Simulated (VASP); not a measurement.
Write the native input for VASP 6.6.1 that does the following.

| Item | Value |
| --- | --- |
| Task | single point |
| Functional | LDA |
| Potentials or basis | VASP PAW LDA potentials, release 64 (Fe, N) |
| Cutoff | 600 eV |
| k mesh | 3 × 3 × 3 |
| Occupations | gaussian, width 0.05 eV |
| Spin | no spin polarisation |
| Dipole correction | no |
| Further INCAR settings | ALGO = Normal; EDIFF = 1e-06; NBANDS = 39 |

The structure of Fe3N lies in POSCAR:

```
Fe3N
1.0
    4.7160018200      0.0000000000      0.0000000000
   -2.3580009100      4.0841773800      0.0000000000
    0.0000000000      0.0000000000      4.3940000000
Fe N
6 2
Direct
    0.0000000000      0.6665500000      0.0000000000
    0.3334500000      0.3334500000      0.0000000000
    0.6665500000      0.0000000000      0.0000000000
    0.3334500000      0.0000000000      0.5000000000
    0.6665500000      0.6665500000      0.5000000000
    0.0000000000      0.3334500000      0.5000000000
    0.3333333300      0.6666666700      0.2500000000
    0.6666666700      0.3333333300      0.7500000000
```

These files were run (other wordings do the same):

INCAR

```
  PREC = Accurate
  ENCUT = 600
  EDIFF = 1E-6
  ISMEAR = 0
  SIGMA = 0.05
  LREAL = F
  LASPH = T
  NELM = 120
  ALGO = Normal
  ISIF = 2
  LWAVE = F
  LCHARG = T
  LELF = T
  LVHAR = T
  NBANDS = 39
  GGA_COMPAT = F
```

KPOINTS

```
Automatic mesh
0
Gamma
  3 3 3
```

Potentials or basis: VASP PAW LDA potentials, release 64 (Fe, N).

The run is started by

```sh
$ cat potpaw_LDA.64/Fe/POTCAR potpaw_LDA.64/N/POTCAR > POTCAR
$ mpirun -np 1 vasp_std > vasp.out
```

Results of the run:

The pressure is -38.3 GPa and the largest force is 0.199 eV/Å. The band gap on the k mesh is zero (bands 29 and 30 overlap by 0.18 eV).

Caveat: the k points lie up to 0.51 Å⁻¹ apart; the run has no spin polarisation.

Wall time 53 s on 1 thread of Intel Xeon 8259CL, with other jobs on the host, peak memory 0.19 GiB.
